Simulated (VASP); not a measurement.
# AlFe (Pm-3m) in VASP: single point with PBEsol

Aim: the single point of AlFe with PBEsol.

Everything below comes from runs of VASP 6.6.1. Logs are shortened: lines on timing, memory, paths and dates and some standing lists are left out, and cuts for length are marked.

## (1) The cell of the first run

The structure is cubic, space group Pm-3m (No. 221). Conventional cell: a = 2.910 Å, b = 2.910 Å, c = 2.910 Å, α = 90.00°, β = 90.00°, γ = 90.00°. Within 3.3 Å of Al (site symmetry m-3m) lie 8 Fe at 2.52 Å and 6 Al at 2.91 Å. Fe (site symmetry m-3m) has 8 Al at 2.52 Å and 6 Fe at 2.91 Å within 3.3 Å.

## (2) Single point, PBEsol, collinear spin, ferromagnetic start

INCAR reads:

```
ALGO     = Normal         # electronic algorithm
EDIFF    = 1E-6           # SCF threshold, eV
ENCUT    = 600            # plane-wave cutoff, eV
GGA      = PS             # functional
GGA_COMPAT= F            
ISIF     = 2              # what is computed and relaxed
ISMEAR   = 1              # smearing method
ISPIN    = 2              # spin polarisation
LASPH    = T              # aspherical terms in the spheres
LCHARG   = T              # write CHGCAR
LELF     = T              # ELF
LMAXMIX  = 4              # l up to which the mixer works
LORBIT   = 11             # projections on sites
LREAL    = F              # projectors in reciprocal space
LVHAR    = T            
LWAVE    = F              # write WAVECAR
MAGMOM   = 0 3.5          # initial moments
NBANDS   = 16             # bands
NELM     = 200            # most SCF steps
PREC     = Accurate       # precision mode
SIGMA    = 0.1            # smearing width, eV
```

KPOINTS reads:

```
k-points
0
Gamma
  7 7 7
```

POSCAR reads:

```
AlFe
1.0
    2.9100000000      0.0000000000      0.0000000000
    0.0000000000      2.9100000000      0.0000000000
    0.0000000000      0.0000000000      2.9100000000
Al Fe
1 1
Direct
    0.0000000000      0.0000000000      0.0000000000
    0.5000000000      0.5000000000      0.5000000000
```

Potentials or basis: VASP PAW PBE potentials, release 64 (Al, Fe).

Launch:

```console
> cat potpaw_PBE.64/Al/POTCAR potpaw_PBE.64/Fe/POTCAR > POTCAR
> mpirun -np 1 vasp_std > vasp.out
```

OUTCAR:

```text
EDIFF = 1E-6
   ENCUT = 600
   GGA = PS
   ISIF = 2
   ISMEAR = 1
   ISPIN = 2
   LASPH = T
   LORBIT = 11
   LREAL = F
   NELM = 200
   PREC = Accurate

 ion  position               nearest neighbor table
   1  0.000  0.000  0.000-   2 2.52   2 2.52   2 2.52   2 2.52   2 2.52   2 2.52   2 2.52   2 2.52

   2  0.500  0.500  0.500-   1 2.52   1 2.52   1 2.52   1 2.52   1 2.52   1 2.52   1 2.52   1 2.52

  LATTYP: Found a simple cubic cell.
 ALAT       =     2.9100000000

  Lattice vectors:

 A1 = (   2.9100000000,   0.0000000000,   0.0000000000)
 A2 = (   0.0000000000,   2.9100000000,   0.0000000000)
 A3 = (   0.0000000000,   0.0000000000,   2.9100000000)

Analysis of symmetry for initial positions (statically):
=====================================================================
 Subroutine PRICEL returns:
 Original cell was already a primitive cell.

 Routine SETGRP: Setting up the symmetry group for a
 simple cubic supercell.

 Subroutine GETGRP returns: Found 48 space group operations
 (whereof 48 operations were pure point group operations)
 out of a pool of 48 trial point group operations.

The static configuration has the point symmetry O_h .

Analysis of symmetry for dynamics (positions and initial velocities):
=====================================================================
 Subroutine PRICEL returns:
 Original cell was already a primitive cell.

 Routine SETGRP: Setting up the symmetry group for a
 simple cubic supercell.

 Subroutine GETGRP returns: Found 48 space group operations
 (whereof 48 operations were pure point group operations)
 out of a pool of 48 trial point group operations.

The dynamic configuration has the point symmetry O_h .

Analysis of structural, dynamic, and magnetic symmetry:
=====================================================================
 Subroutine PRICEL returns:
 Original cell was already a primitive cell.

 Routine SETGRP: Setting up the symmetry group for a
 simple cubic supercell.

 Subroutine GETGRP returns: Found 48 space group operations
 (whereof 48 operations were pure point group operations)
 out of a pool of 48 trial point group operations.

The overall configuration has the point symmetry O_h .

 Subroutine INISYM returns: Found 48 space group operations
 (whereof 48 operations are pure point group operations),
 and found     1 'primitive' translations

----------------------------------------------------------------------------------------

                                     Primitive cell

  volume of cell :      24.6422

  direct lattice vectors                    reciprocal lattice vectors
     2.910000000  0.000000000  0.000000000     0.343642612  0.000000000  0.000000000
     0.000000000  2.910000000  0.000000000     0.000000000  0.343642612  0.000000000
     0.000000000  0.000000000  2.910000000     0.000000000  0.000000000  0.343642612

  length of vectors
     2.910000000  2.910000000  2.910000000     0.343642612  0.343642612  0.343642612

  position of ions in fractional coordinates (direct lattice)
     0.000000000  0.000000000  0.000000000
     0.500000000  0.500000000  0.500000000

  ion indices of the primitive-cell ions
   primitive index   ion index
                 1           1
                 2           2

----------------------------------------------------------------------------------------

 KPOINTS: k-points

Automatic generation of k-mesh.
 Grid dimensions read from file:
 generate k-points for:    7    7    7

 Generating k-lattice:

  Cartesian coordinates                     Fractional coordinates (reciprocal lattice)
     0.049091802  0.000000000  0.000000000     0.142857143  0.000000000  0.000000000
     0.000000000  0.049091802  0.000000000     0.000000000  0.142857143  0.000000000
     0.000000000  0.000000000  0.049091802     0.000000000  0.000000000  0.142857143

  Length of vectors
     0.049091802  0.049091802  0.049091802

  Shift w.r.t. Gamma in fractional coordinates (k-lattice)
     0.000000000  0.000000000  0.000000000

 Subroutine IBZKPT returns following result:
 ===========================================

 Found     20 irreducible k-points:

 Following reciprocal coordinates:
            Coordinates               Weight
  0.000000  0.000000  0.000000      1.000000
  0.142857  0.000000  0.000000      6.000000
  0.285714  0.000000  0.000000      6.000000
  0.428571  0.000000  0.000000      6.000000
  0.142857  0.142857  0.000000     12.000000
  0.285714  0.142857  0.000000     24.000000
[... 12 lines left out ...]
  0.428571  0.428571  0.285714     24.000000
  0.428571  0.428571  0.428571      8.000000
   k-points           NKPTS =     20   k-points in BZ     NKDIM =     20   number of bands    NBANDS=     16
   number of dos      NEDOS =    301   number of ions     NIONS =      2
   total plane-waves  NPLWV =  13824
   dimension x,y,z NGX =    24 NGY =   24 NGZ =   24
   dimension x,y,z NGXF=    48 NGYF=   48 NGZF=   48
   ions per type =               1   1
   NGX,Y,Z   is equivalent  to a cutoff of  13.71, 13.71, 13.71 a.u.
   NGXF,Y,Z  is equivalent  to a cutoff of  27.42, 27.42, 27.42 a.u.
 SYSTEM =  unknown system
   PREC   = accura    normal or accurate (medium, high low for compatibility)
   ISTART =      0    job   : 0-new  1-cont  2-samecut
   ICHARG =      2    charge: 1-file 2-atom 10-const
   ISPIN  =      2    spin polarized calculation?
   LNONCOLLINEAR =      F non collinear calculations
   LSORBIT =      F    spin-orbit coupling
   LASPH  =      T    aspherical Exc in radial PAW
   ENCUT  =  600.0 eV  44.10 Ry    6.64 a.u.   5.81  5.81  5.81*2*pi/ulx,y,z
   NELM   =    200;   NELMIN=  2; NELMDL= -5     # of ELM steps
   EDIFF  = 0.1E-05   stopping-criterion for ELM
   LREAL  =      F    real-space projection
   EDIFFG = 0.1E-04   stopping-criterion for IOM
   NSW    =      0    number of steps for IOM
   IBRION =     -1    ionic relax: 0-MD 1-quasi-New 2-CG
   NFREE  =      0    steps in history (QN), initial steepest desc. (CG)
   ISIF   =      2    stress and relaxation
   ISYM   =      2    0-nonsym 1-usesym 2-fastsym
   POTIM  = 0.5000    time-step for ionic-motion
   TEBEG  =    0.0;   TEEND  =   0.0 temperature during run
   PSTRESS=    0.0 pullay stress
   NELECT =      11.0000    total number of electrons
   NUPDOWN=      -1.0000    fix difference up-down
   EMIN   =  10.00;   EMAX   =-10.00  energy-range for DOS
   EFERMI =   0.00;   METHOD = LEGACY
   ISMEAR =     1;   SIGMA  =   0.10  broadening in eV -4-tet -1-fermi 0-gaus
   EFERMI_NEDOS =   21; number of points for ismear=-14 and -15
   IALGO  =     38    algorithm
   IMIX   =      4    mixing-type and parameters
     AMIX     =   0.40;   BMIX     =  1.00
     AMIX_MAG =   1.60;   BMIX_MAG =  1.00
  volume/ion in A,a.u.               =      12.32        83.15
  Fermi-wavevector in a.u.,A,eV,Ry     =   1.251160  2.364349 21.298567  1.565401
  Thomas-Fermi vector in A             =   2.385120
   LORBIT       =     11    0 simple, 1 ext, 2 COOP (PROOUT), +10 PAW based schemes
   GGA     = PS    functional components
   LHFCALC =     F    Hartree Fock is set to
   AEXX    =    0.0000 exact exchange contribution
   IVDW    =     0    specifies the selected vdW correction
   LEPSILON=     F    determine dielectric tensor
   LRPA    =     F    only Hartree local field effects (RPA)
 spin polarized calculation
 Methfessel and Paxton  Order N= 1 SIGMA  =   0.10
  energy-cutoff  :      600.00
  volume of cell :       24.64
 maximum number of plane-waves:       830
 NGX is ok and might be reduce to    24

 number of electron      10.9999994 magnetization       0.7895466

 Free energy of the ion-electron system (eV)
  ---------------------------------------------------
  ext. energy  EPLUGINS =         0.00000000
  ---------------------------------------------------
  free energy    TOTEN  =       -13.67272172 eV

  energy without entropy =      -13.67151715  energy(sigma->0) =      -13.67232020

 E-fermi :   7.5873     XC(G=0): -12.0817

 val. band max:        7.5668100175   @ k =   0.4286   0.2857   0.0000
 cond. band min:       7.5953965690   @ k =   0.1429   0.1429   0.1429
 fundamental gap:      0.0285865514
 Fermi energy:         7.5873424957

 spin component 1

 k-point     1 :       0.0000    0.0000    0.0000
  band No.  band energies     occupation
      1      -2.6757      1.00000
      2       5.0579      1.00000
      3       5.0579      1.00000
      4       7.1248      1.00000
      5       7.1248      1.00000
      6       7.1248      1.00000
[... 8 lines left out ...]
     15      28.8046      0.00000
     16      30.7678      0.00000
[... 343 lines left out ...]
 k-point    20 :       0.4286    0.4286    0.4286
  band No.  band energies     occupation
      1       3.7425      1.00000
      2       4.1628      1.00000
      3       4.1628      1.00000
      4       7.5609      0.71569
      5       7.5609      0.71568
      6       8.8156     -0.00000
[... 8 lines left out ...]
     15      33.5883      0.00000
     16      37.2800      0.00000
 Fermi energy:         7.5873424957

 spin component 2

 k-point     1 :       0.0000    0.0000    0.0000
  band No.  band energies     occupation
      1      -2.6698      1.00000
      2       5.5518      1.00000
      3       5.5518      1.00000
      4       8.0149     -0.00000
      5       8.0149     -0.00000
      6       8.0149     -0.00000
[... 8 lines left out ...]
     15      28.8408      0.00000
     16      30.7458      0.00000
[... 343 lines left out ...]
 k-point    20 :       0.4286    0.4286    0.4286
  band No.  band energies     occupation
      1       4.0891      1.00000
      2       4.6002      1.00000
      3       4.6002      1.00000
      4       8.2081     -0.00000
      5       8.2081     -0.00000
      6       9.0757     -0.00000
[... 8 lines left out ...]
     15      33.4752      0.00000
     16      37.2685      0.00000

------------------------ aborting loop because EDIFF is reached ----------------------------------------

  FORCE on cell =-STRESS in cart. coord.  units (eV):
  Direction    XX          YY          ZZ          XY          YZ          ZX
  --------------------------------------------------------------------------------------
  -------------------------------------------------------------------------------------
  Total       -1.6440713     -1.6440713     -1.6440713     -0.0000000     -0.0000000     -0.0000000
  in kB     -106.8937380   -106.8937380   -106.8937380     -0.0000000     -0.0000000     -0.0000000
  external PRESSURE =    -106.8937380 kB  Pullay stress =       0.0000000 kB

 VOLUME and BASIS-vectors are now :
 -----------------------------------------------------------------------------
  energy-cutoff  :      600.00
  volume of cell :       24.64
      direct lattice vectors                 reciprocal lattice vectors
     2.910000000  0.000000000  0.000000000     0.343642612  0.000000000  0.000000000
     0.000000000  2.910000000  0.000000000     0.000000000  0.343642612  0.000000000
     0.000000000  0.000000000  2.910000000     0.000000000  0.000000000  0.343642612

 POSITION                                       TOTAL-FORCE (eV/Angst)
 -----------------------------------------------------------------------------------
      0.00000      0.00000      0.00000         0.000000      0.000000      0.000000
      1.45500      1.45500      1.45500         0.000000      0.000000      0.000000
 -----------------------------------------------------------------------------------
    total drift:                                0.000000     -0.000000     -0.000000

  FREE ENERGIE OF THE ION-ELECTRON SYSTEM (eV)
  ---------------------------------------------------
  free  energy   TOTEN  =       -13.6727217207 eV

  energy  without entropy=      -13.6715171504  energy(sigma->0) =      -13.67232020

 total charge

# of ion       s       p       d       tot
------------------------------------------
    1        0.395   0.420   0.000   0.815
    2        0.419   0.475   6.460   7.355
--------------------------------------------------
tot          0.814   0.895   6.460   8.170

 magnetization (x)

# of ion       s       p       d       tot
------------------------------------------
    1       -0.009  -0.019   0.000  -0.028
    2       -0.003   0.005   0.843   0.845
--------------------------------------------------
tot         -0.012  -0.014   0.843   0.817
```

It took 14 s on 1 thread of Intel Xeon 8481C, shared host; peak memory 0.15 GiB.

Results:

| Quantity | Value |
| --- | --- |
| Free energy | -13.6727 eV |
| Pressure | -10.7 GPa |
| Net moment | 0.79 μB per cell |
| Site moments | Al -0.03; Fe +0.84 μB |
| Valence electrons inside the program's atomic spheres | Al 0.81; Fe 7.36 |

Caveat: the cell stands under tension; the PAW data sets were made with another functional, which shifts forces and pressure a little.
